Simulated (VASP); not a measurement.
# SnO2 (Imma) in VASP: single point with r2SCAN

Aim: the single point of SnO2 with r2SCAN.

All numbers are computed with VASP 6.6.1; they aren't measurements. Logs are shortened: lines on timing, memory, paths and dates and some standing lists are left out, and cuts for length are marked.

## 1. The cell of the first run

The structure is orthorhombic, space group Imma (No. 74). Conventional cell: a = 3.999 Å, b = 4.299 Å, c = 10.204 Å, α = 90.00°, β = 90.00°, γ = 90.00°. Within 2.7 Å of Sn (site symmetry mm2) lie 6 O at 2.05 to 2.20 Å. O (site symmetry mm2) has 3 Sn at 2.05 to 2.08 Å and 2 O at 2.56 Å within 2.7 Å. Within 2.8 Å of O (site symmetry mm2) lie 3 Sn at 2.08 to 2.20 Å and 2 O at 2.68 Å.

## 2. Single point, r2SCAN (strain +0.0750 x Voigt [0, 1, 0, 0, 0, 0])

POSCAR

```
SnO2
1.0
   -1.9995434671      2.1495092271      5.1020851544
    1.9995434671     -2.1495092271      5.1020851544
    1.9995434671      2.1495092271     -5.1020851544
Sn O
2 4
Direct
    0.7500000000      0.2500000000      0.5000000000
    0.0000000000      0.0000000000      0.0000000000
    0.7963663280      0.7963663280      0.0000000000
    0.9536336720      0.4536336720      0.5000000000
    0.2036336720      0.2036336720      0.0000000000
    0.5463663280      0.0463663280      0.5000000000
```

INCAR.step1

```
SYSTEM = SnO2
PREC     = Accurate       ! precision mode
ENCUT    = 520            ! plane-wave cutoff, eV
ISMEAR   = 0              ! smearing method
SIGMA    = 0.05           ! smearing width, eV
LREAL    = .FALSE.        ! projectors in reciprocal space
LASPH    = .TRUE.         ! aspherical terms in the spheres
NELM     = 100            ! most SCF steps
NBANDS   = 35             ! bands
GGA      = PE             ! functional
ALGO     = Normal         ! electronic algorithm
EDIFF    = 1E-4           ! SCF threshold, eV
LWAVE    = .TRUE.         ! write WAVECAR
LCHARG   = .FALSE.        ! write CHGCAR
```

INCAR.step2

```
SYSTEM = SnO2
PREC     = Accurate       ! precision mode
ENCUT    = 520            ! plane-wave cutoff, eV
EDIFF    = 1E-7           ! SCF threshold, eV
ISMEAR   = 0              ! smearing method
SIGMA    = 0.05           ! smearing width, eV
LREAL    = .FALSE.        ! projectors in reciprocal space
LASPH    = .TRUE.         ! aspherical terms in the spheres
NELM     = 100            ! most SCF steps
ALGO     = Normal         ! electronic algorithm
ISIF     = 2              ! what is computed and relaxed
LWAVE    = .FALSE.        ! write WAVECAR
LCHARG   = .TRUE.         ! write CHGCAR
METAGGA  = R2SCAN         ! meta-GGA
LMIXTAU  = .TRUE.       
LELF     = .TRUE.         ! ELF
LVHAR    = .TRUE.       
NBANDS   = 35             ! bands
ISTART   = 1
```

KPOINTS

```
Automatic mesh
0
G
  10 10 10
  0 0 0
```

Potentials or basis: VASP PAW PBE potentials, release 64 (Sn_d, O).

On the command line:

```sh
> cat potpaw_PBE.64/Sn_d/POTCAR potpaw_PBE.64/O/POTCAR > POTCAR
> cp INCAR.step1 INCAR
> mpirun -np 1 vasp_std > vasp.out
> cp INCAR.step2 INCAR
> mpirun -np 1 vasp_std > vasp.out
```

OUTCAR:

```text
SYSTEM = SnO2
   PREC = Accurate
   ENCUT = 520
   EDIFF = 1E-7
   ISMEAR = 0
   LREAL = .FALSE.
   LASPH = .TRUE.
   NELM = 100
   ISIF = 2
   METAGGA = R2SCAN
   ISTART = 1

 ion  position               nearest neighbor table
   1  0.750  0.250  0.500-   3 2.05   3 2.05   6 2.08   4 2.08   5 2.20   5 2.20   2 3.24   2 3.24
                             2 3.34   2 3.34
   2  0.000  0.000  0.000-   4 2.05   4 2.05   5 2.08   3 2.08   6 2.20   6 2.20   1 3.24   1 3.24
                             1 3.34   1 3.34
   3  0.796  0.796  0.000-   1 2.05   1 2.05   2 2.08
   4  0.954  0.454  0.500-   2 2.05   2 2.05   1 2.08
   5  0.204  0.204  0.000-   2 2.08   1 2.20   1 2.20
   6  0.546  0.046  0.500-   1 2.08   2 2.20   2 2.20

  LATTYP: Found a body centered orthorhombic cell.
 ALAT       =     3.9990869342
 B/A-ratio  =     1.0750000000
 C/A-ratio  =     2.5516250276

  Lattice vectors:

 A1 = (  -1.9995434671,   2.1495092271,   5.1020851544)
 A2 = (   1.9995434671,  -2.1495092271,   5.1020851544)
 A3 = (   1.9995434671,   2.1495092271,  -5.1020851544)

Analysis of symmetry for initial positions (statically):
=====================================================================
 Subroutine PRICEL returns:
 Original cell was already a primitive cell.

 Routine SETGRP: Setting up the symmetry group for a
 body centered orthorhombic supercell.

 Subroutine GETGRP returns: Found  8 space group operations
 (whereof  4 operations were pure point group operations)
 out of a pool of  8 trial point group operations.

The static configuration has the point symmetry C_2v.
 The point group associated with its full space group is D_2h.

Analysis of symmetry for dynamics (positions and initial velocities):
=====================================================================
 Subroutine PRICEL returns:
 Original cell was already a primitive cell.

 Routine SETGRP: Setting up the symmetry group for a
 body centered orthorhombic supercell.

 Subroutine GETGRP returns: Found  8 space group operations
 (whereof  4 operations were pure point group operations)
 out of a pool of  8 trial point group operations.

The dynamic configuration has the point symmetry C_2v.
 The point group associated with its full space group is D_2h.

 Subroutine INISYM returns: Found  8 space group operations
 (whereof  4 operations are pure point group operations),
 and found     1 'primitive' translations

----------------------------------------------------------------------------------------

                                     Primitive cell

  volume of cell :      87.7158

  direct lattice vectors                    reciprocal lattice vectors
    -1.999543467  2.149509227  5.102085154     0.000000000  0.232611237  0.097999148
     1.999543467 -2.149509227  5.102085154     0.250057080  0.000000000  0.097999148
     1.999543467  2.149509227 -5.102085154     0.250057080  0.232611237  0.000000000

  length of vectors
     5.886411209  5.886411209  5.886411209     0.252412006  0.268574712  0.341520908

  position of ions in fractional coordinates (direct lattice)
     0.750000000  0.250000000  0.500000000
     0.000000000  0.000000000  0.000000000
     0.796366328  0.796366328  0.000000000
     0.953633672  0.453633672  0.500000000
     0.203633672  0.203633672  0.000000000
     0.546366328  0.046366328  0.500000000

  ion indices of the primitive-cell ions
   primitive index   ion index
                 1           1
                 2           2
                 3           3
                 4           4
                 5           5
                 6           6

----------------------------------------------------------------------------------------

 KPOINTS: Automatic mesh

Automatic generation of k-mesh.
 Grid dimensions read from file:
 generate k-points for:   10   10   10

 Generating k-lattice:

  Cartesian coordinates                     Fractional coordinates (reciprocal lattice)
     0.000000000  0.023261124  0.009799915     0.100000000  0.000000000  0.000000000
     0.025005708  0.000000000  0.009799915     0.000000000  0.100000000 -0.000000000
     0.025005708  0.023261124  0.000000000     0.000000000 -0.000000000  0.100000000

  Length of vectors
     0.025241201  0.026857471  0.034152091

  Shift w.r.t. Gamma in fractional coordinates (k-lattice)
     0.000000000  0.000000000  0.000000000

 Subroutine IBZKPT returns following result:
 ===========================================

 Found    171 irreducible k-points:

 Following reciprocal coordinates:
            Coordinates               Weight
  0.000000  0.000000  0.000000      1.000000
  0.100000  0.000000 -0.000000      4.000000
  0.200000  0.000000 -0.000000      4.000000
  0.300000 -0.000000  0.000000      4.000000
  0.400000 -0.000000  0.000000      4.000000
  0.500000 -0.000000  0.000000      2.000000
[... 16 lines left out ...]
 -0.400000  0.200000 -0.000000      8.000000
 -0.300000  0.200000 -0.000000      8.000000
 [... further k-points ...]
   k-points           NKPTS =    171   k-points in BZ     NKDIM =    171   number of bands    NBANDS=     35
   number of dos      NEDOS =    301   number of ions     NIONS =      6
   total plane-waves  NPLWV = 110592
   dimension x,y,z NGX =    48 NGY =   48 NGZ =   48
   dimension x,y,z NGXF=    96 NGYF=   96 NGZF=   96
   ions per type =               2   4
   NGX,Y,Z   is equivalent  to a cutoff of  13.56, 13.56, 13.56 a.u.
   NGXF,Y,Z  is equivalent  to a cutoff of  27.11, 27.11, 27.11 a.u.
 SYSTEM =  SnO2
   PREC   = accura    normal or accurate (medium, high low for compatibility)
   ISTART =      1    job   : 0-new  1-cont  2-samecut
   ICHARG =      0    charge: 1-file 2-atom 10-const
   ISPIN  =      1    spin polarized calculation?
   LNONCOLLINEAR =      F non collinear calculations
   LSORBIT =      F    spin-orbit coupling
   LASPH  =      T    aspherical Exc in radial PAW
   ENCUT  =  520.0 eV  38.22 Ry    6.18 a.u.  10.94 10.94 10.94*2*pi/ulx,y,z
   NELM   =    100;   NELMIN=  2; NELMDL=  0     # of ELM steps
   EDIFF  = 0.1E-06   stopping-criterion for ELM
   LREAL  =      F    real-space projection
   EDIFFG = 0.1E-05   stopping-criterion for IOM
   NSW    =      0    number of steps for IOM
   IBRION =     -1    ionic relax: 0-MD 1-quasi-New 2-CG
   NFREE  =      0    steps in history (QN), initial steepest desc. (CG)
   ISIF   =      2    stress and relaxation
   ISYM   =      2    0-nonsym 1-usesym 2-fastsym
   POTIM  = 0.5000    time-step for ionic-motion
   TEBEG  =    0.0;   TEEND  =   0.0 temperature during run
   PSTRESS=    0.0 pullay stress
   NELECT =      52.0000    total number of electrons
   NUPDOWN=      -1.0000    fix difference up-down
   EMIN   =  10.00;   EMAX   =-10.00  energy-range for DOS
   EFERMI =   0.00;   METHOD = LEGACY
   ISMEAR =     0;   SIGMA  =   0.05  broadening in eV -4-tet -1-fermi 0-gaus
   EFERMI_NEDOS =   21; number of points for ismear=-14 and -15
   IALGO  =     38    algorithm
   IMIX   =      4    mixing-type and parameters
     AMIX     =   0.40;   BMIX     =  1.00
     AMIX_MAG =   1.60;   BMIX_MAG =  1.00
  volume/ion in A,a.u.               =      14.62        98.66
  Fermi-wavevector in a.u.,A,eV,Ry     =   1.375255  2.598856 25.733068  1.891327
  Thomas-Fermi vector in A             =   2.500608
   LORBIT       =      0    0 simple, 1 ext, 2 COOP (PROOUT), +10 PAW based schemes
   METAGGA = R2SCAN    functional components
   LHFCALC =     F    Hartree Fock is set to
   AEXX    =    0.0000 exact exchange contribution
   IVDW    =     0    specifies the selected vdW correction
   LEPSILON=     F    determine dielectric tensor
   LRPA    =     F    only Hartree local field effects (RPA)
 non-spin polarized calculation
 Gauss-broadening in eV      SIGMA  =   0.05
  energy-cutoff  :      520.00
  volume of cell :       87.72
 maximum number of plane-waves:      2386
 NGX is ok and might be reduce to    48

 number of electron      52.0000003 magnetization

 Free energy of the ion-electron system (eV)
  ---------------------------------------------------
  ext. energy  EPLUGINS =         0.00000000
  ---------------------------------------------------
  free energy    TOTEN  =       -83.71731210 eV

  energy without entropy =      -83.71731210  energy(sigma->0) =      -83.71731210

 E-fermi :   3.2194     XC(G=0): -10.6746

 val. band max:        2.9770581953   @ k =   0.5000   0.5000   0.5000
 cond. band min:       4.7068494167   @ k =   0.0000   0.0000   0.0000
 fundamental gap:      1.7297912214
 Fermi energy:         3.2193628205

 k-point     1 :       0.0000    0.0000    0.0000
  band No.  band energies     occupation
      1     -18.3077      2.00000
      2     -18.1339      2.00000
      3     -17.7882      2.00000
      4     -17.4574      2.00000
      5     -17.3058      2.00000
      6     -17.2666      2.00000
[... 27 lines left out ...]
     34      15.2085      0.00000
     35      15.8903      0.00000

 k-point     2 :       0.1000    0.0000   -0.0000
  band No.  band energies     occupation
      1     -18.3134      2.00000
      2     -18.1261      2.00000
      3     -17.7700      2.00000
      4     -17.4548      2.00000
      5     -17.3074      2.00000
      6     -17.2655      2.00000
[... 27 lines left out ...]
     34      15.1470      0.00000
     35      15.8422      0.00000

 k-point     3 :       0.2000    0.0000   -0.0000
  band No.  band energies     occupation
      1     -18.3249      2.00000
      2     -18.1112      2.00000
      3     -17.7192      2.00000
      4     -17.4470      2.00000
      5     -17.3113      2.00000
      6     -17.2629      2.00000
[... 27 lines left out ...]
     34      14.9770      0.00000
     35      15.5036      0.00000
[... 723 lines left out ...]
 k-point    23 :      -0.4000    0.2000   -0.0000
  band No.  band energies     occupation
      1     -18.2071      2.00000
      2     -17.9509      2.00000
      3     -17.5809      2.00000
      4     -17.4747      2.00000
      5     -17.3176      2.00000
      6     -17.2394      2.00000
[... 27 lines left out ...]
     34      14.6213      0.00000
     35      15.4494      0.00000

 k-point    24 :      -0.3000    0.2000   -0.0000
  band No.  band energies     occupation
      1     -18.1986      2.00000
      2     -17.9521      2.00000
      3     -17.6176      2.00000
      4     -17.5297      2.00000
      5     -17.3098      2.00000
      6     -17.2489      2.00000
[... 27 lines left out ...]
     34      14.6147      0.00000
     35      15.2193      0.00000

 [... further k-points ...]

------------------------ aborting loop because EDIFF is reached ----------------------------------------

  FORCE on cell =-STRESS in cart. coord.  units (eV):
  Direction    XX          YY          ZZ          XY          YZ          ZX
  --------------------------------------------------------------------------------------
  -------------------------------------------------------------------------------------
  Total       -0.1370504    -10.3764590     -3.4844447      0.0000000      0.0000000      0.0000000
  in kB       -2.5033002   -189.5317178    -63.6452956      0.0000000      0.0000000      0.0000000
  external PRESSURE =     -85.2267712 kB  Pullay stress =       0.0000000 kB

 VOLUME and BASIS-vectors are now :
 -----------------------------------------------------------------------------
  energy-cutoff  :      520.00
  volume of cell :       87.72
      direct lattice vectors                 reciprocal lattice vectors
    -1.999543467  2.149509227  5.102085154     0.000000000  0.232611237  0.097999148
     1.999543467 -2.149509227  5.102085154     0.250057080  0.000000000  0.097999148
     1.999543467  2.149509227 -5.102085154     0.250057080  0.232611237  0.000000000

 POSITION                                       TOTAL-FORCE (eV/Angst)
 -----------------------------------------------------------------------------------
      0.00000      2.14951      2.55104         0.000000      0.000000     -1.350303
      0.00000      0.00000      0.00000        -0.000000     -0.000000      1.350303
      0.00000      0.00000      8.12626         0.000000     -0.000000      0.094733
      0.00000      2.14951      4.62896        -0.000000      0.000000     -0.094733
      0.00000      0.00000      2.07791        -0.000000      0.000000     -0.110316
      0.00000      2.14951      0.47313        -0.000000      0.000000      0.110316
 -----------------------------------------------------------------------------------
    total drift:                               -0.000000     -0.000000      0.000000

  FREE ENERGIE OF THE ION-ELECTRON SYSTEM (eV)
  ---------------------------------------------------
  free  energy   TOTEN  =       -83.7173121006 eV

  energy  without entropy=      -83.7173121006  energy(sigma->0) =      -83.71731210
```

Wall time 1.8 h (1 thread of Intel Xeon 8259CL, shared host); peak memory 0.63 GiB.

What came out:

| Item | Value |
| --- | --- |
| Free energy | -83.7173 eV |
| Pressure | -8.5 GPa |
| Largest force | 1.350 eV/Å |
| Band gap on the k mesh | 1.73 eV (least direct gap 1.80 eV) |

Forces in eV/Å, atoms in the order of the input:
```
Sn   0.000  0.000 -1.350
Sn   0.000  0.000  1.350
O    0.000  0.000  0.095
O    0.000  0.000 -0.095
O    0.000  0.000 -0.110
O    0.000  0.000  0.110
```

Stress tensor (GPa, compression positive):
```
 -0.25   0.00   0.00
  0.00 -18.95   0.00
  0.00   0.00  -6.36
```

Caveat: the cell differs from its parent crystal (strain +0.0750 x Voigt [0, 1, 0, 0, 0, 0]); the stress differs along the axes, from -19 to -0 GPa; the PAW data sets were made with another functional, which shifts forces and pressure a little; spin-orbit coupling is left out, which moves the levels of the heavy elements. A k mesh can miss the band edges.
